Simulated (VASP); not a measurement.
# Be3Cl (R-3m) in VASP: further runs

Runs on Be3Cl. Level: PBE. Tasks: single point.

All numbers are computed with VASP 6.6.1; they aren't measurements. Logs are shortened: lines on timing, memory, paths and dates and some standing lists are left out, and cuts for length are marked.

### 1 The cell of the first run

The structure is trigonal, space group R-3m (No. 166). Conventional cell: a = 3.711 Å, b = 3.711 Å, c = 14.777 Å, α = 90.00°, β = 90.00°, γ = 120.00°. Be (site symmetry 3m) has 1 Cl at 2.07 Å and 6 Be at 2.18 to 2.28 Å within 2.7 Å. Within 2.9 Å of Be (site symmetry -3m) lie 6 Be at 2.18 Å. Within 2.7 Å of Cl (site symmetry -3m) lie 2 Be at 2.07 Å.

The cell was generated, and may not be a known phase.

### 2 Single point, PBE

Input file INCAR:

```
PREC = Accurate ; ENCUT = 600
EDIFF = 1E-6 ; ISMEAR = 0
SIGMA = 0.1 ; LREAL = F
LASPH = T ; NELM = 120
ALGO = Normal ; ISIF = 2
LWAVE = F ; LCHARG = F
GGA = PE ; NBANDS = 14
GGA_COMPAT = F
```

Input file KPOINTS:

```
regular mesh
0
Gamma
  6 6 6
```

Input file POSCAR:

```
Be3Cl
1.0
    1.8555230229      1.0712867168      4.9257463494
   -1.8555230229      1.0712867168      4.9257463494
    0.0000000000     -2.1425734335      4.9257463494
Be Cl
3 1
Direct
    0.6399794211      0.6399794211      0.6399794211
    0.3600205789      0.3600205789      0.3600205789
    0.0000000000      0.0000000000      0.0000000000
    0.5000000000      0.5000000000      0.5000000000
```

Potentials or basis: VASP PAW PBE potentials, release 64 (Be, Cl).

Launch:

```sh
$ cat potpaw_PBE.64/Be/POTCAR potpaw_PBE.64/Cl/POTCAR > POTCAR
$ mpirun -np 1 vasp_std > vasp.out
```

OUTCAR:

```text
PREC = Accurate
   ENCUT = 600
   EDIFF = 1E-6
   ISMEAR = 0
   LREAL = F
   LASPH = T
   NELM = 120
   ISIF = 2
   GGA = PE

 ion  position               nearest neighbor table
   1  0.640  0.640  0.640-   4 2.07   3 2.18   3 2.18   3 2.18   2 2.28   2 2.28   2 2.28
   2  0.360  0.360  0.360-   4 2.07   3 2.18   3 2.18   3 2.18   1 2.28   1 2.28   1 2.28
   3  0.000  0.000  0.000-   1 2.18   1 2.18   2 2.18   2 2.18   1 2.18   2 2.18
   4  0.500  0.500  0.500-   1 2.07   2 2.07

  LATTYP: Found a trigonal (rhomboedric) cell.
 ALAT       =     5.3715545252
 COS(alpha) =     0.7613492996

  Lattice vectors:

 A1 = (   1.8555230229,   1.0712867168,   4.9257463494)
 A2 = (  -1.8555230229,   1.0712867168,   4.9257463494)
 A3 = (   0.0000000000,  -2.1425734335,   4.9257463494)

Analysis of symmetry for initial positions (statically):
=====================================================================
 Subroutine PRICEL returns:
 Original cell was already a primitive cell.

 Routine SETGRP: Setting up the symmetry group for a
 trigonal (rhombohedral) supercell.

 Subroutine GETGRP returns: Found 12 space group operations
 (whereof 12 operations were pure point group operations)
 out of a pool of 12 trial point group operations.

The static configuration has the point symmetry D_3d.

Analysis of symmetry for dynamics (positions and initial velocities):
=====================================================================
 Subroutine PRICEL returns:
 Original cell was already a primitive cell.

 Routine SETGRP: Setting up the symmetry group for a
 trigonal (rhombohedral) supercell.

 Subroutine GETGRP returns: Found 12 space group operations
 (whereof 12 operations were pure point group operations)
 out of a pool of 12 trial point group operations.

The dynamic configuration has the point symmetry D_3d.

 Subroutine INISYM returns: Found 12 space group operations
 (whereof 12 operations are pure point group operations),
 and found     1 'primitive' translations

----------------------------------------------------------------------------------------

                                     Primitive cell

  volume of cell :      58.7483

  direct lattice vectors                    reciprocal lattice vectors
     1.855523023  1.071286717  4.925746349     0.269465802  0.155576153  0.067671640
    -1.855523023  1.071286717  4.925746349    -0.269465802  0.155576153  0.067671640
     0.000000000 -2.142573433  4.925746349     0.000000000 -0.311152307  0.067671640
[... 102 lines left out ...]
   EFERMI =   0.00;   METHOD = LEGACY
   ISMEAR =     0;   SIGMA  =   0.10  broadening in eV -4-tet -1-fermi 0-gaus
   EFERMI_NEDOS =   21; number of points for ismear=-14 and -15
   IALGO  =     38    algorithm
   IMIX   =      4    mixing-type and parameters
     AMIX     =   0.40;   BMIX     =  1.00
     AMIX_MAG =   1.60;   BMIX_MAG =  1.00
  volume/ion in A,a.u.               =      14.69        99.11
  Fermi-wavevector in a.u.,A,eV,Ry     =   0.990203  1.871212 13.340535  0.980502
  Thomas-Fermi vector in A             =   2.121856
   LORBIT       =      0    0 simple, 1 ext, 2 COOP (PROOUT), +10 PAW based schemes
   GGA     = PE    functional components
   LHFCALC =     F    Hartree Fock is set to
   AEXX    =    0.0000 exact exchange contribution
   IVDW    =     0    specifies the selected vdW correction
   LEPSILON=     F    determine dielectric tensor
   LRPA    =     F    only Hartree local field effects (RPA)
 non-spin polarized calculation
 Gauss-broadening in eV      SIGMA  =   0.10
  energy-cutoff  :      600.00
  volume of cell :       58.75
 maximum number of plane-waves:      1982
 NGX is ok and might be reduce to    48

 number of electron      13.0000000 magnetization

 Free energy of the ion-electron system (eV)
  ---------------------------------------------------
  ext. energy  EPLUGINS =         0.00000000
  ---------------------------------------------------
  free energy    TOTEN  =       -12.88774265 eV

  energy without entropy =      -12.88230634  energy(sigma->0) =      -12.88502449

 E-fermi :   2.8012     XC(G=0):  -8.8654

 val. band max:        2.7689939980   @ k =  -0.1667   0.1667   0.1667
 cond. band min:       2.8780174307   @ k =  -0.3333   0.3333   0.3333
 fundamental gap:      0.1090234327
 Fermi energy:         2.8012403400

 k-point     1 :       0.0000    0.0000    0.0000
  band No.  band energies     occupation
      1     -13.2260      2.00000
      2      -3.6096      2.00000
      3      -3.1959      2.00000
      4       0.0963      2.00000
      5       0.0963      2.00000
      6       5.5290      0.00000
      7       5.5290      0.00000
      8       5.5751      0.00000
      9       5.5751      0.00000
     10       6.0636      0.00000
     11       8.6066      0.00000
     12      10.8258      0.00000
     13      12.1538      0.00000
     14      12.7804      0.00000
[... 377 lines left out ...]
      1     -12.8992      2.00000
      2      -3.6621      2.00000
      3      -1.8758      2.00000
      4      -1.0901      2.00000
      5      -0.5911      2.00000
      6       0.9407      2.00000
      7       2.1700      2.00000
      8       5.9433      0.00000
      9       7.4032      0.00000
     10       8.6404      0.00000
     11      10.2810      0.00000
     12      11.5915      0.00000
     13      12.2640      0.00000
     14      13.5511      0.00000

 [... further k-points ...]

------------------------ aborting loop because EDIFF is reached ----------------------------------------

  FORCE on cell =-STRESS in cart. coord.  units (eV):
  Direction    XX          YY          ZZ          XY          YZ          ZX
  --------------------------------------------------------------------------------------
  -------------------------------------------------------------------------------------
  Total       -0.0013521     -0.0013521      0.1080751      0.0000000      0.0000000      0.0000000
  in kB       -0.0368754     -0.0368754      2.9474113      0.0000000      0.0000000      0.0000000
  external PRESSURE =       0.9578868 kB  Pullay stress =       0.0000000 kB

 VOLUME and BASIS-vectors are now :
 -----------------------------------------------------------------------------
  energy-cutoff  :      600.00
  volume of cell :       58.75
      direct lattice vectors                 reciprocal lattice vectors
     1.855523023  1.071286717  4.925746349     0.269465802  0.155576153  0.067671640
    -1.855523023  1.071286717  4.925746349    -0.269465802  0.155576153  0.067671640
     0.000000000 -2.142573433  4.925746349     0.000000000 -0.311152307  0.067671640

 POSITION                                       TOTAL-FORCE (eV/Angst)
 -----------------------------------------------------------------------------------
      0.00000      0.00000      9.45713         0.000000     -0.000000     -0.006411
      0.00000      0.00000      5.32011         0.000000      0.000000      0.006411
      0.00000      0.00000      0.00000         0.000000      0.000000      0.000000
      0.00000      0.00000      7.38862         0.000000      0.000000      0.000000
 -----------------------------------------------------------------------------------
    total drift:                               -0.000000      0.000000     -0.000000

  FREE ENERGIE OF THE ION-ELECTRON SYSTEM (eV)
  ---------------------------------------------------
  free  energy   TOTEN  =       -12.8877426460 eV

  energy  without entropy=      -12.8823063355  energy(sigma->0) =      -12.88502449
```

OSZICAR:

```text
N       E                     dE             d eps       ncg     rms          rms(c)
DAV:   1     0.422744483402E+02    0.42274E+02   -0.55928E+03   896   0.832E+02
DAV:   2    -0.941107052621E+01   -0.51686E+02   -0.48246E+02  1218   0.148E+02
DAV:   3    -0.134588562280E+02   -0.40478E+01   -0.40142E+01  1220   0.423E+01
DAV:   4    -0.135094133351E+02   -0.50557E-01   -0.50541E-01  1136   0.531E+00
DAV:   5    -0.135102302791E+02   -0.81694E-03   -0.81691E-03  1244   0.731E-01    0.423E+00
DAV:   6    -0.130337208695E+02    0.47651E+00   -0.86760E-01  1142   0.470E+00    0.252E+00
DAV:   7    -0.128958807333E+02    0.13784E+00   -0.21618E-01  1214   0.273E+00    0.113E+00
DAV:   8    -0.128862207595E+02    0.96600E-02   -0.43029E-02  1208   0.128E+00    0.330E-01
DAV:   9    -0.128876429878E+02   -0.14222E-02   -0.38326E-03  1076   0.415E-01    0.872E-02
DAV:  10    -0.128876777199E+02   -0.34732E-04   -0.74442E-05  1238   0.670E-02    0.547E-02
DAV:  11    -0.128877458144E+02   -0.68095E-04   -0.13617E-04  1100   0.772E-02    0.123E-02
DAV:  12    -0.128877427018E+02    0.31126E-05   -0.10490E-05  1160   0.221E-02    0.905E-03
DAV:  13    -0.128877426460E+02    0.55827E-07   -0.63389E-06  1190   0.136E-02
   1 F= -.12887743E+02 E0= -.12885024E+02  d E =-.543631E-02
```

Wall time 60 s (1 thread of Intel Xeon (Emerald Rapids), shared host); peak memory 0.3 GiB.

Results:

* Free energy: -12.8877 eV
* Pressure: 0.1 GPa
* Largest force: 0.006 eV/Å
* Band gap on the k mesh: zero (an odd number of electrons rules out a gap without spin polarisation)

Forces on the atoms (eV/Å):
```
Be   0.000  0.000 -0.006
Be   0.000  0.000  0.006
Be   0.000  0.000  0.000
Cl   0.000  0.000  0.000
```

Stress tensor (GPa, compression positive):
```
0.00 0.00 0.00
0.00 0.00 0.00
0.00 0.00 0.29
```

### 3 Single point, PBE

Input file INCAR:

```
  PREC = Accurate
  ENCUT = 600
  EDIFF = 1E-6
  ISMEAR = 0
  SIGMA = 0.2
  LREAL = F
  LASPH = T
  NELM = 120
  ALGO = Normal
  ISIF = 2
  LWAVE = F
  LCHARG = F
  GGA = PE
  NBANDS = 14
  GGA_COMPAT = F
```

KPOINTS is that of step 2.

Input file POSCAR:

```
Be3Cl
1.0
    1.8555230229      1.0712867188      4.9257463489
   -1.8555230229      1.0712867188      4.9257463489
    0.0000000000     -2.1425734314      4.9257463503
Be Cl
3 1
Direct
    0.6399794211      0.6399794211      0.6399794211
    0.3600205789      0.3600205789      0.3600205789
    0.0000000000      0.0000000000      0.0000000000
    0.5000000000      0.5000000000      0.5000000000
```

Potentials or basis: VASP PAW PBE potentials, release 64 (Be, Cl).

Launch:

```sh
$ cat potpaw_PBE.64/Be/POTCAR potpaw_PBE.64/Cl/POTCAR > POTCAR
$ mpirun -np 1 vasp_std > vasp.out
```

Wall time 60 s (1 thread of Intel Xeon (Emerald Rapids), shared host); peak memory 0.31 GiB.

The run converged. Its results:

```yaml
Free_energy: -12.8958 eV
Pressure: 0.1 GPa
Largest_force: 0.007 eV/Å
Band_gap_on_the_k_mesh: zero (an odd number of electrons rules out a gap without spin polarisation)
```

Forces on the atoms (eV/Å):
```
Be   0.000  0.000 -0.007
Be   0.000  0.000  0.007
Be   0.000  0.000  0.000
Cl   0.000  0.000  0.000
```

Stress tensor (GPa, compression positive):
```
0.03 0.00 0.00
0.00 0.03 0.00
0.00 0.00 0.14
```

Levels at points of the mesh, in eV from the Fermi level:
```csv
k point,band 5,band 6,band 7,band 8,band 9,band 10
"(0.00, 0.00, 0.00)",-2.73,2.72,2.72,2.76,2.76,3.25
"(0.50, 0.00, 0.00)",-3.07,-2.03,-0.79,1.98,4.75,6.13
"(0.50, 0.50, 0.00)",-3.43,-2.08,0.14,3.40,4.25,4.67
"(0.50, 0.50, 0.50)",-2.78,0.39,2.36,2.36,3.51,3.51
```

[end of part 1 of 2]

The gap in the log of VASP goes by the Fermi energy; the results here count the filled bands.